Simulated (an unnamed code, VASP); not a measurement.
# CuI: VASP beside the unnamed code

```xyz
2
Lattice="0.0000 2.9518 2.9518 2.9518 0.0000 2.9518 2.9518 2.9518 0.0000" Properties=species:S:1:pos:R:3 pbc="T T T"
Cu    0.0000    0.0000    0.0000
I     1.4759    1.4759    1.4759
```

Change from the starting cell: hydrostatic strain -2.0%.

Alike in both runs: task single point; functional PBE; k mesh 8 × 8 × 8; occupations fermi-dirac, width 0.02 eV; no spin polarisation.

|  | VASP | unnamed code |
| --- | --- | --- |
| version | VASP 6.6.1 | unnamed code |
| potentials or method | VASP PAW PBE potentials, release 64 (Cu, I) | plane waves, PAW |
| plane-wave cutoff (eV) | 520 | 420 |
| valence electrons in the cell | 18 | 36 |

The unnamed code gave:

```
gap on the k mesh at the Fermi level (eV) : 1.35
pressure (GPa)                            : 4.3
```

Q: Which values does VASP return?

A: gap on the k mesh at the Fermi level (eV): 1.37; pressure (GPa): 4.4.

VASP's potentials hold 18 valence electrons a cell and the unnamed code's 36, so a difference there can come from the potentials and not from the codes.

Neither program's run includes spin-orbit coupling.

Cost of the runs:

- unnamed code: 1.7 s of wall time on 4 threads of an AMD EPYC 7R43 (Zen 3), started by `dft run input.yaml --threads 4 --pin off --max-ram 4608MiB --backend cpu --events-out ev --progress --plain --runs-dir out`.

Each time is that of a single run on a shared host, so it is rough. A run may also have computed things that aren't shown. The unnamed code was a development build.
